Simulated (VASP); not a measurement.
# HfTe5Mo (P4/mmm) in VASP: further runs

Runs on HfTe5Mo. Level: PBE. Tasks: single point.

Everything below comes from runs of VASP 6.6.1. Logs are shortened: lines on timing, memory, paths and dates and some standing lists are left out, and cuts for length are marked.

## (1) The cell of the first run

The structure is tetragonal, space group P4/mmm (No. 123). The conventional cell has a = 4.598 Å, b = 4.598 Å, c = 8.365 Å, α = 90.00°, β = 90.00°, γ = 90.00°. Hf (site symmetry 4/mmm) has 12 Te at 3.25 to 3.42 Å within 4.3 Å. Te (site symmetry 4/mmm) has 4 Hf at 3.25 Å and 8 Te at 3.42 Å and 2 Mo at 4.18 Å within 4.3 Å. Te (site symmetry 2mm) has 2 Mo at 2.83 Å and 7 Te at 3.25 to 3.42 Å and 2 Hf at 3.42 Å within 3.7 Å. Mo (site symmetry 4/mmm) has 8 Te at 2.83 Å within 3.7 Å.

The cell was generated, and may not be a known phase.

## (2) Single point, PBE

The input, INCAR:

```
PREC     = Accurate       # precision mode
ENCUT    = 500            # plane-wave cutoff, eV
EDIFF    = 1E-6           # SCF threshold, eV
ISMEAR   = 0              # smearing method
SIGMA    = 0.2            # smearing width, eV
LREAL    = False          # projectors in reciprocal space
LASPH    = True           # aspherical terms in the spheres
NELM     = 120            # most SCF steps
ALGO     = Normal         # electronic algorithm
ISIF     = 2              # what is computed and relaxed
LWAVE    = False          # write WAVECAR
LCHARG   = False          # write CHGCAR
GGA      = PE             # functional
NBANDS   = 36             # bands
GGA_COMPAT= False
```

The input, KPOINTS:

```
regular mesh
0
Gamma
  4 4 2
```

The input, POSCAR:

```
HfTe5Mo
1.0
    4.5980162406      0.0000000000      0.0000000000
    0.0000000000      4.5980162406      0.0000000000
    0.0000000000      0.0000000000      8.3652402557
Hf Te Mo
1 5 1
Direct
    0.5000000000      0.5000000000      0.0000000000
    0.0000000000      0.0000000000      0.0000000000
    0.0000000000      0.5000000000      0.3025440307
    0.5000000000      0.0000000000      0.3025440307
    0.0000000000      0.5000000000      0.6974559693
    0.5000000000      0.0000000000      0.6974559693
    0.0000000000      0.0000000000      0.5000000000
```

Potentials or basis: VASP PAW PBE potentials, release 64 (Hf_pv, Te, Mo_sv).

Command:

```
cat potpaw_PBE.64/Hf_pv/POTCAR potpaw_PBE.64/Te/POTCAR potpaw_PBE.64/Mo_sv/POTCAR > POTCAR
mpirun -np 1 vasp_std > vasp.out
```

OUTCAR:

```text
PREC = Accurate
   ENCUT = 500
   EDIFF = 1E-6
   ISMEAR = 0
   LREAL = False
   LASPH = True
   NELM = 120
   ISIF = 2
   GGA = PE

 ion  position               nearest neighbor table
   1  0.500  0.500  0.000-   2 3.25   2 3.25   2 3.25   2 3.25   6 3.42   3 3.42   4 3.42   6 3.42
                             4 3.42   3 3.42   5 3.42   5 3.42
   2  0.000  0.000  0.000-   1 3.25   1 3.25   1 3.25   1 3.25   6 3.42   3 3.42   3 3.42   5 3.42
                             4 3.42   4 3.42   6 3.42   5 3.42
   3  0.000  0.500  0.303-   7 2.83   7 2.83   4 3.25   4 3.25   4 3.25   4 3.25   5 3.30   1 3.42
                             1 3.42   2 3.42   2 3.42
   4  0.500  0.000  0.303-   7 2.83   7 2.83   3 3.25   3 3.25   3 3.25   3 3.25   6 3.30   2 3.42
                             1 3.42   1 3.42   2 3.42
   5  0.000  0.500  0.697-   7 2.83   7 2.83   6 3.25   6 3.25   6 3.25   6 3.25   3 3.30   1 3.42
                             1 3.42   2 3.42   2 3.42
   6  0.500  0.000  0.697-   7 2.83   7 2.83   5 3.25   5 3.25   5 3.25   5 3.25   4 3.30   2 3.42
                             1 3.42   1 3.42   2 3.42
   7  0.000  0.000  0.500-   3 2.83   4 2.83   5 2.83   6 2.83   3 2.83   5 2.83   4 2.83   6 2.83

  LATTYP: Found a simple tetragonal cell.
 ALAT       =     4.5980162406
 C/A-ratio  =     1.8193150737

  Lattice vectors:

 A1 = (   4.5980162406,   0.0000000000,   0.0000000000)
 A2 = (   0.0000000000,   4.5980162406,   0.0000000000)
 A3 = (   0.0000000000,   0.0000000000,   8.3652402557)

Analysis of symmetry for initial positions (statically):
=====================================================================
 Subroutine PRICEL returns:
 Original cell was already a primitive cell.

 Routine SETGRP: Setting up the symmetry group for a
 simple tetragonal supercell.

 Subroutine GETGRP returns: Found 16 space group operations
 (whereof 16 operations were pure point group operations)
 out of a pool of 16 trial point group operations.

The static configuration has the point symmetry D_4h.

Analysis of symmetry for dynamics (positions and initial velocities):
=====================================================================
 Subroutine PRICEL returns:
 Original cell was already a primitive cell.

 Routine SETGRP: Setting up the symmetry group for a
 simple tetragonal supercell.

 Subroutine GETGRP returns: Found 16 space group operations
 (whereof 16 operations were pure point group operations)
 out of a pool of 16 trial point group operations.

The dynamic configuration has the point symmetry D_4h.

 Subroutine INISYM returns: Found 16 space group operations
 (whereof 16 operations are pure point group operations),
 and found     1 'primitive' translations

----------------------------------------------------------------------------------------

                                     Primitive cell

  volume of cell :     176.8558

  direct lattice vectors                    reciprocal lattice vectors
     4.598016241  0.000000000  0.000000000     0.217485095  0.000000000  0.000000000
     0.000000000  4.598016241  0.000000000     0.000000000  0.217485095  0.000000000
     0.000000000  0.000000000  8.365240256     0.000000000  0.000000000  0.119542293

  length of vectors
     4.598016241  4.598016241  8.365240256     0.217485095  0.217485095  0.119542293

  position of ions in fractional coordinates (direct lattice)
     0.500000000  0.500000000  0.000000000
     0.000000000  0.000000000  0.000000000
     0.000000000  0.500000000  0.302544031
     0.500000000  0.000000000  0.302544031
     0.000000000  0.500000000  0.697455969
     0.500000000  0.000000000  0.697455969
     0.000000000  0.000000000  0.500000000

  ion indices of the primitive-cell ions
   primitive index   ion index
                 1           1
                 2           2
                 3           3
                 4           4
                 5           5
                 6           6
                 7           7

----------------------------------------------------------------------------------------

 KPOINTS: regular mesh

Automatic generation of k-mesh.
 Grid dimensions read from file:
 generate k-points for:    4    4    2

 Generating k-lattice:

  Cartesian coordinates                     Fractional coordinates (reciprocal lattice)
     0.054371274  0.000000000  0.000000000     0.250000000  0.000000000  0.000000000
     0.000000000  0.054371274  0.000000000     0.000000000  0.250000000  0.000000000
     0.000000000  0.000000000  0.059771146     0.000000000  0.000000000  0.500000000

  Length of vectors
     0.054371274  0.054371274  0.059771146

  Shift w.r.t. Gamma in fractional coordinates (k-lattice)
     0.000000000  0.000000000  0.000000000

 Subroutine IBZKPT returns following result:
 ===========================================

 Found     12 irreducible k-points:

 Following reciprocal coordinates:
            Coordinates               Weight
  0.000000  0.000000  0.000000      1.000000
  0.250000  0.000000  0.000000      4.000000
  0.500000  0.000000  0.000000      2.000000
  0.250000  0.250000  0.000000      4.000000
  0.500000  0.250000  0.000000      4.000000
  0.500000  0.500000  0.000000      1.000000
  0.000000  0.000000  0.500000      1.000000
  0.250000  0.000000  0.500000      4.000000
  0.500000  0.000000  0.500000      2.000000
  0.250000  0.250000  0.500000      4.000000
  0.500000  0.250000  0.500000      4.000000
  0.500000  0.500000  0.500000      1.000000
   k-points           NKPTS =     12   k-points in BZ     NKDIM =     12   number of bands    NBANDS=     36
   number of dos      NEDOS =    301   number of ions     NIONS =      7
   total plane-waves  NPLWV =  82944
   dimension x,y,z NGX =    36 NGY =   36 NGZ =   64
   dimension x,y,z NGXF=    72 NGYF=   72 NGZF=  128
   ions per type =               1   5   1
   NGX,Y,Z   is equivalent  to a cutoff of  13.02, 13.02, 12.72 a.u.
   NGXF,Y,Z  is equivalent  to a cutoff of  26.03, 26.03, 25.44 a.u.
 SYSTEM =  unknown system
   PREC   = accura    normal or accurate (medium, high low for compatibility)
   ISTART =      0    job   : 0-new  1-cont  2-samecut
   ICHARG =      2    charge: 1-file 2-atom 10-const
   ISPIN  =      1    spin polarized calculation?
   LNONCOLLINEAR =      F non collinear calculations
   LSORBIT =      F    spin-orbit coupling
   LASPH  =      T    aspherical Exc in radial PAW
   ENCUT  =  500.0 eV  36.75 Ry    6.06 a.u.   8.38  8.38 15.25*2*pi/ulx,y,z
   NELM   =    120;   NELMIN=  2; NELMDL= -5     # of ELM steps
   EDIFF  = 0.1E-05   stopping-criterion for ELM
   LREAL  =      F    real-space projection
   EDIFFG = 0.1E-04   stopping-criterion for IOM
   NSW    =      0    number of steps for IOM
   IBRION =     -1    ionic relax: 0-MD 1-quasi-New 2-CG
   NFREE  =      0    steps in history (QN), initial steepest desc. (CG)
   ISIF   =      2    stress and relaxation
   ISYM   =      2    0-nonsym 1-usesym 2-fastsym
   POTIM  = 0.5000    time-step for ionic-motion
   TEBEG  =    0.0;   TEEND  =   0.0 temperature during run
   PSTRESS=    0.0 pullay stress
   NELECT =      54.0000    total number of electrons
   NUPDOWN=      -1.0000    fix difference up-down
   EMIN   =  10.00;   EMAX   =-10.00  energy-range for DOS
   EFERMI =   0.00;   METHOD = LEGACY
   ISMEAR =     0;   SIGMA  =   0.20  broadening in eV -4-tet -1-fermi 0-gaus
   EFERMI_NEDOS =   21; number of points for ismear=-14 and -15
   IALGO  =     38    algorithm
   IMIX   =      4    mixing-type and parameters
     AMIX     =   0.40;   BMIX     =  1.00
     AMIX_MAG =   1.60;   BMIX_MAG =  1.00
  volume/ion in A,a.u.               =      25.27       170.50
  Fermi-wavevector in a.u.,A,eV,Ry     =   1.102384  2.083204 16.534490  1.215251
  Thomas-Fermi vector in A             =   2.238826
   LORBIT       =      0    0 simple, 1 ext, 2 COOP (PROOUT), +10 PAW based schemes
   GGA     = PE    functional components
   LHFCALC =     F    Hartree Fock is set to
   AEXX    =    0.0000 exact exchange contribution
   IVDW    =     0    specifies the selected vdW correction
   LEPSILON=     F    determine dielectric tensor
   LRPA    =     F    only Hartree local field effects (RPA)
 non-spin polarized calculation
 Gauss-broadening in eV      SIGMA  =   0.20
  energy-cutoff  :      500.00
  volume of cell :      176.86
 maximum number of plane-waves:      4531
 NGX is ok and might be reduce to    36

 number of electron      54.0000000 magnetization

 Free energy of the ion-electron system (eV)
  ---------------------------------------------------
  ext. energy  EPLUGINS =         0.00000000
  ---------------------------------------------------
  free energy    TOTEN  =       -35.73634225 eV

  energy without entropy =      -35.59570577  energy(sigma->0) =      -35.66602401

 E-fermi :   8.4830     XC(G=0): -10.5511

 val. band max:        8.4789864760   @ k =   0.2500   0.2500   0.5000
 cond. band min:       8.6027766845   @ k =   0.5000   0.2500   0.0000
 fundamental gap:      0.1237902085
 Fermi energy:         8.4829828178

 k-point     1 :       0.0000    0.0000    0.0000
  band No.  band energies     occupation
      1     -51.9689      2.00000
      2     -26.1415      2.00000
      3     -26.1415      2.00000
      4     -26.0669      2.00000
      5     -23.9720      2.00000
      6     -23.9720      2.00000
[... 28 lines left out ...]
     35      10.3752      0.00000
     36      11.5379      0.00000

 k-point     2 :       0.2500    0.0000    0.0000
  band No.  band energies     occupation
      1     -51.9688      2.00000
      2     -26.1457      2.00000
      3     -26.1414      2.00000
      4     -26.0662      2.00000
      5     -23.9753      2.00000
      6     -23.9715      2.00000
[... 28 lines left out ...]
     35      10.7094      0.00000
     36      10.9991      0.00000
[... 349 lines left out ...]
     35      10.8483      0.00000
     36      11.3986      0.00000

 k-point    12 :       0.5000    0.5000    0.5000
  band No.  band energies     occupation
      1     -51.9685      2.00000
      2     -26.1495      2.00000
      3     -26.1495      2.00000
      4     -26.0640      2.00000
      5     -23.9776      2.00000
      6     -23.9776      2.00000
[... 28 lines left out ...]
     35      11.4501      0.00000
     36      11.4503      0.00000

------------------------ aborting loop because EDIFF is reached ----------------------------------------

  FORCE on cell =-STRESS in cart. coord.  units (eV):
  Direction    XX          YY          ZZ          XY          YZ          ZX
  --------------------------------------------------------------------------------------
  -------------------------------------------------------------------------------------
  Total       -0.0045124     -0.0045124      0.5022616      0.0000000      0.0000000     -0.0000000
  in kB       -0.0408785     -0.0408785      4.5501020      0.0000000      0.0000000     -0.0000000
  external PRESSURE =       1.4894483 kB  Pullay stress =       0.0000000 kB

 VOLUME and BASIS-vectors are now :
 -----------------------------------------------------------------------------
  energy-cutoff  :      500.00
  volume of cell :      176.86
      direct lattice vectors                 reciprocal lattice vectors
     4.598016241  0.000000000  0.000000000     0.217485095  0.000000000  0.000000000
     0.000000000  4.598016241  0.000000000     0.000000000  0.217485095  0.000000000
     0.000000000  0.000000000  8.365240256     0.000000000  0.000000000  0.119542293

 POSITION                                       TOTAL-FORCE (eV/Angst)
 -----------------------------------------------------------------------------------
      2.29901      2.29901      0.00000        -0.000000     -0.000000      0.000000
      0.00000      0.00000      0.00000        -0.000000     -0.000000      0.000000
      0.00000      2.29901      2.53085        -0.000000      0.000000     -0.033406
      2.29901      0.00000      2.53085        -0.000000      0.000000     -0.033406
      0.00000      2.29901      5.83439         0.000000      0.000000      0.033406
      2.29901      0.00000      5.83439         0.000000     -0.000000      0.033406
      0.00000      0.00000      4.18262        -0.000000     -0.000000      0.000000
 -----------------------------------------------------------------------------------
    total drift:                                0.000000      0.000000      0.000000

  FREE ENERGIE OF THE ION-ELECTRON SYSTEM (eV)
  ---------------------------------------------------
  free  energy   TOTEN  =       -35.7363422529 eV

  energy  without entropy=      -35.5957057715  energy(sigma->0) =      -35.66602401
```

It took 2 min on 1 thread of AMD EPYC 7R43 (Zen 3), shared host; peak memory 0.27 GiB.

What came out:

* Free energy: -35.7363 eV
* Pressure: 0.1 GPa
* Largest force: 0.033 eV/Å
* Band gap on the k mesh: zero (bands 27 and 28 overlap by 0.73 eV)

Forces in eV/Å, atoms in the order of the input:
```
Hf   0.000  0.000  0.000
Te   0.000  0.000  0.000
Te   0.000  0.000 -0.033
Te   0.000  0.000 -0.033
Te   0.000  0.000  0.033
Te   0.000  0.000  0.033
Mo   0.000  0.000  0.000
```

Caveat: the k points lie up to 0.38 Å⁻¹ apart, too coarse for converged energies and pressures of a metal; spin-orbit coupling is left out, which moves the levels of the heavy elements.

[end of part 1 of 2]

The gap in the log of VASP goes by the Fermi energy; the results here count the filled bands.